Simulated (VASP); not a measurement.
Input of a VASP 6.6.1 run:

INCAR

```
ALGO     = Normal         # electronic algorithm
EDIFF    = 1E-6           # SCF threshold, eV
ENCUT    = 520            # plane-wave cutoff, eV
GGA      = PE             # functional
GGA_COMPAT= False        
ISIF     = 2              # what is computed and relaxed
ISMEAR   = 0              # smearing method
IVDW     = 12             # dispersion correction
LASPH    = True           # aspherical terms in the spheres
LCHARG   = False          # write CHGCAR
LREAL    = Auto         
LWAVE    = False          # write WAVECAR
NBANDS   = 152            # bands
NELM     = 120            # most SCF steps
NELMDL   = -8           
PREC     = Accurate       # precision mode
SIGMA    = 0.03           # smearing width, eV
```

Contents of KPOINTS:

```
k-points
0
Gamma
  1 1 1
```

Contents of POSCAR:

```
Si48H21CN
1.0
    7.6805940000      7.6805940000      0.0000000000
   -7.6805940000      7.6805940000      0.0000000000
    0.0000000000      0.0000000000     23.4276500000
Si H N C
48 21 1 1
Direct
   -0.3131981068      0.3155004027      0.4097950499
   -0.1847427426     -0.3179849111      0.4097545422
    0.0520701914     -0.0523956871      0.4293386661
    0.3174387944      0.1861232998      0.4094254439
   -0.0346329333     -0.4595429077      0.4388081604
    0.2098097491     -0.2132881259      0.4277642871
    0.4612003316      0.0390702204      0.4374723030
    0.5393045121     -0.5392050407      0.4400210862
   -0.1234101165      0.3896698615      0.3780170440
   -0.1153374986     -0.1280074822      0.3760197032
    0.1274719117      0.1152478571      0.3765393883
    0.3888231822      0.3767242482      0.3775282199
    0.1137188738     -0.3709260638      0.3756799764
    0.3714490702     -0.1151996187      0.3782418211
    0.6120887916      0.1264829908      0.3766752534
    0.6241816063     -0.3887149223      0.3779461021
   -0.0005325109      0.2511939832      0.3241994396
    0.0020444382     -0.2501695181      0.3116977588
    0.2501538943     -0.0043378806      0.3131702497
    0.4988549714      0.2504702761      0.3121701067
    0.2494734131     -0.4999902351      0.3243761111
    0.5000612583     -0.2492759675      0.3250893709
    0.7491917943      0.0007167414      0.3239152028
    0.7500263651     -0.4998743587      0.3126334054
   -0.1264137904      0.1268235243      0.2645608501
   -0.1235970812     -0.3759007441      0.2566973640
    0.1239344900     -0.1239880014      0.2556060040
    0.3747912596      0.1220160186      0.2573919706
    0.1269183738     -0.6267853111      0.2643401280
    0.3737854130     -0.3732922219      0.2649692991
    0.6263070278     -0.1268321174      0.2645171838
    0.6231726348     -0.6231407363      0.2563805589
   -0.2489861461      0.2490798889      0.2025410573
   -0.2511602618     -0.2488972858      0.2024936773
   -0.0037775724      0.0040676541      0.2024779694
    0.2490563230      0.2503441140      0.2026341951
    0.0036310343     -0.5033777986      0.2027417603
    0.2518005769     -0.2517586530      0.2022678331
    0.5031063353     -0.0035085177      0.2028735703
    0.4959901539     -0.4956973380      0.2026233532
   -0.1249999675      0.3750000325      0.1455079788
   -0.1250000325     -0.1250000325      0.1455079788
    0.1250000325      0.1250000325      0.1455079788
    0.3750000325      0.3750000325      0.1455079788
    0.1249999675     -0.3750000325      0.1455079788
    0.3750000325     -0.1249999675      0.1455079788
    0.6250000325      0.1250000325      0.1455079788
    0.6250000325     -0.3749999675      0.1455079788
   -0.0483719749      0.2983720400      0.1067119835
   -0.2016280251      0.4516279600      0.1067119835
   -0.0483720400     -0.2016280251      0.1067119835
   -0.2016280251     -0.0483720400      0.1067119835
    0.2016280251      0.0483720400      0.1067119835
    0.0483720400      0.2016280251      0.1067119835
    0.4516279600      0.2983719749      0.1067119835
    0.2983719749      0.4516279600      0.1067119835
    0.2016280251     -0.4516279600      0.1067119835
    0.0483719749     -0.2983720400      0.1067119835
    0.4516279600     -0.2016280251      0.1067119835
    0.2983720400     -0.0483719749      0.1067119835
    0.7016279600      0.0483719749      0.1067119835
    0.5483720400      0.2016280251      0.1067119835
    0.7016280251     -0.4516279600      0.1067119835
    0.5483719749     -0.2983720400      0.1067119835
    0.3699515298     -0.1357107927      0.5228801864
    0.1963712702     -0.3449759224      0.5072542487
    0.2358107980     -0.1517124847      0.5656630520
    0.3557777563     -0.2640306856      0.5691937945
    0.0133405047     -0.0152967336      0.4885049077
    0.2501081297     -0.2737570818      0.4937142223
    0.3043931238     -0.2030470560      0.5403027192
```

Potentials or basis: VASP PAW PBE potentials, release 64 (Si, H, N, C).

The run is started by

```sh
$ cat potpaw_PBE.64/Si/POTCAR potpaw_PBE.64/H/POTCAR potpaw_PBE.64/N/POTCAR potpaw_PBE.64/C/POTCAR > POTCAR
$ mpirun -np 1 vasp_gam > vasp.out
```

Estimate the largest force.

0.330 eV/Å.

What does it give for the dispersion energy per atom?

-0.181 eV.

Forces in eV/Å, atoms in the order of the input:
```
Si   0.006  0.000 -0.011
Si  -0.002 -0.003 -0.013
Si  -0.005 -0.001  0.002
Si  -0.004  0.002 -0.009
Si   0.006  0.003 -0.004
Si   0.027  0.005  0.019
Si   0.004 -0.002 -0.003
Si  -0.005  0.000 -0.003
Si  -0.006 -0.007  0.000
Si   0.003  0.002 -0.005
Si   0.005  0.000 -0.005
Si   0.002 -0.004 -0.002
Si  -0.006  0.004 -0.001
Si  -0.011 -0.002 -0.008
Si  -0.004  0.005 -0.003
Si   0.003  0.001 -0.001
Si  -0.003  0.003  0.004
Si   0.002 -0.005  0.002
Si   0.006  0.005 -0.004
Si   0.001 -0.001  0.000
Si  -0.001  0.001  0.004
Si  -0.004  0.001  0.002
Si  -0.003 -0.002  0.003
Si   0.001  0.001  0.003
Si   0.000  0.000  0.000
Si  -0.003 -0.001  0.002
Si  -0.002  0.001  0.002
Si  -0.005  0.000  0.000
Si   0.002  0.001 -0.001
Si   0.001  0.001 -0.002
Si   0.002 -0.001  0.000
Si   0.000  0.000  0.002
Si   0.000  0.000  0.001
Si   0.000 -0.001  0.000
Si   0.003 -0.001  0.000
Si   0.000  0.000 -0.001
Si  -0.001 -0.001  0.001
Si  -0.001  0.000  0.001
Si   0.000  0.000  0.000
Si   0.006 -0.001 -0.002
Si   0.287  0.024 -0.047
Si  -0.309 -0.010 -0.073
Si  -0.307  0.022 -0.110
Si  -0.267 -0.017 -0.024
Si   0.317  0.006 -0.091
Si   0.310  0.005 -0.089
Si   0.268 -0.028 -0.017
Si  -0.304  0.008 -0.084
H   -0.279 -0.021 -0.006
H    0.255  0.020  0.083
H   -0.255  0.033  0.085
H    0.282 -0.030 -0.012
H   -0.257 -0.036  0.083
H    0.283  0.034 -0.012
H   -0.256  0.032  0.082
H    0.287 -0.044  0.002
H   -0.293  0.011 -0.016
H    0.256 -0.019  0.081
H   -0.290 -0.012 -0.014
H    0.258  0.021  0.081
H   -0.277  0.015 -0.002
H    0.255 -0.019  0.083
H   -0.255 -0.026  0.084
H    0.290  0.033 -0.008
H   -0.002  0.020 -0.013
H    0.005 -0.006 -0.007
H   -0.012 -0.007  0.009
H    0.016  0.000  0.011
H    0.006  0.000 -0.011
N   -0.033 -0.032 -0.039
C    0.008  0.024  0.025
```

Caveat: the k points lie up to 0.58 Å⁻¹ apart; there is no dipole correction, which matters where the two faces differ.

Run time: the PBE+D3(BJ) single point behind this (71 atoms in its input) needed 29 min of wall time on one MPI rank of virtual AMD Turin. The host was shared, so the time is rough.
